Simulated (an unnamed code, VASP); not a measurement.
**One calculation of InSb, two programs**

Contents of INCAR:

```
PREC = Accurate
ENCUT = 400
EDIFF = 1E-8
ISMEAR = -1
SIGMA = 0.03
LREAL = F
LASPH = T
NELM = 120
ALGO = Normal
ISIF = 2
LWAVE = F
LCHARG = F
LEFG = T
NBANDS = 16
GGA_COMPAT = F
```

KPOINTS

```
regular mesh
0
Gamma
  10 10 10
```

File POSCAR:

```
InSb
1.0
    0.0000000000      3.2391000000      3.2067090000
    3.2391000000      0.0000000000      3.2067090000
    3.2391000000      3.2391000000      0.0000000000
In Sb
1 1
Direct
    0.0000000000      0.0000000000      0.0000000000
    0.7500000000      0.7500000000      0.7500000000
```

Input for the unnamed code:

```yaml
crystal:
  lattice:
    - [0.0, 3.2391, 3.206709]
    - [3.2391, 0.0, 3.206709]
    - [3.2391, 3.2391, 0.0]
  atoms:
    - { symbol: In, position: [0.0, 0.0, 0.0] }
    - { symbol: Sb, position: [0.75, 0.75, 0.75] }
kpoints:
  mp_grid: { grid: [10, 10, 10] }
scf:
  occupations: { method: fermi_dirac, width: 0.03 }
hamiltonian:
  xc: lda
  pseudopotentials: { kind: paw }
output:
  forces: true
  stress: true
  eigenvalues: true
  efg: { contact_densities: true }
```

Change from the starting cell: zz strain of -1 %, PAW files.

Alike in both runs: task electric field gradients; functional LDA; k mesh 10 × 10 × 10; occupations fermi-dirac, width 0.03 eV; no spin polarisation.

|  | VASP | unnamed code |
| --- | --- | --- |
| version | VASP 6.6.1 | unnamed code |
| potentials or method | VASP PAW LDA potentials, release 64 (In_d, Sb) | PAW with the unnamed code's default frozen-core files, scalar-relativistic |
| plane-wave cutoff (eV) | 400 | 420 |
| valence electrons in the cell | 18 | 28 |

```csv
,VASP,unnamed code,unnamed code less VASP
pressure (GPa),-0.1,-0.1,-0.08
"traceless stress, the component that is largest in VASP (GPa)",0.19,0.19,-0.001
size of Vzz on the site where it differs most (V/Å²),2.0,2.3,+0.22
```

LDA's correlation is that of Perdew and Zunger in VASP and of Perdew and Wang (1992) in the unnamed code. VASP's potentials hold 18 valence electrons a cell and the unnamed code's 28, so a difference there can come from the potentials and not from the codes.

Neither program's run includes spin-orbit coupling.

Cost of the runs:

- unnamed code: 16 s of wall time on 1 thread of an Arm Neoverse V1, started by `dft run input.yaml --threads 1 --pin off --max-ram 3072MiB --backend cpu --events-out ev --progress --plain --runs-dir out`.

Each time is that of a single run on a host shared with other jobs, which can slow it. A time includes anything else that the run computed. The unnamed code was a development build.
